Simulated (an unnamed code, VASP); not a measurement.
One calculation of CuO, two programs

```
Cu O
1.0
     2.34465   -1.71340    0.00000
     2.34465    1.71340    0.00000
    -0.86055    0.00000    5.05944
Cu O
2 2
Direct
  0.00320 0.49680 0.00000
  0.49680 0.00320 0.50000
  0.57140 0.40560 0.25370
  0.40560 0.57140 0.75370
```

Alike in both runs: task single point; functional PBEsol; k mesh 16 × 16 × 8; occupations fermi-dirac, width 0.02 eV; no spin polarisation.

```csv
,VASP,unnamed code
version,VASP 6.6.1,unnamed code
potentials or method,"VASP PAW PBE potentials, release 64 (Cu, O)","scalar-relativistic, plane waves, PAW"
plane-wave cutoff (eV),520,420
valence electrons in the cell,34,50
```

```csv
,VASP,unnamed code,unnamed code less VASP
gap on the k mesh at the Fermi level (eV),none,none,-
pressure (GPa),-2.1,-2.7,-0.66
"traceless stress, the component that is largest in VASP (GPa)",1.91,2.28,+0.370
rms of the force components (eV/Å),0.432,0.424,-0.0072
```

VASP's potentials were made for PBE, not for PBEsol. Atom by atom the forces differ by 0.022 eV/Å (rms over components). A gap of «none» marks a metal or a gap that the smearing closes. The functional is the same, so the differences come from potentials, cutoffs and numerics. VASP's potentials hold 34 valence electrons a cell and the unnamed code's 50, so a difference there can come from the potentials and not from the codes.

Cost of the runs:

- unnamed code: 52 s of wall time on 1 thread of an Intel Xeon at 2.7 GHz, started by `dft run input.yaml --threads 1 --pin off --max-ram 2560MiB --backend cpu --events-out ev --progress --plain --runs-dir out`.

Each time is that of a single run on a host shared with other jobs, which can slow it. A time includes anything else that the run computed. The unnamed code was a development build.
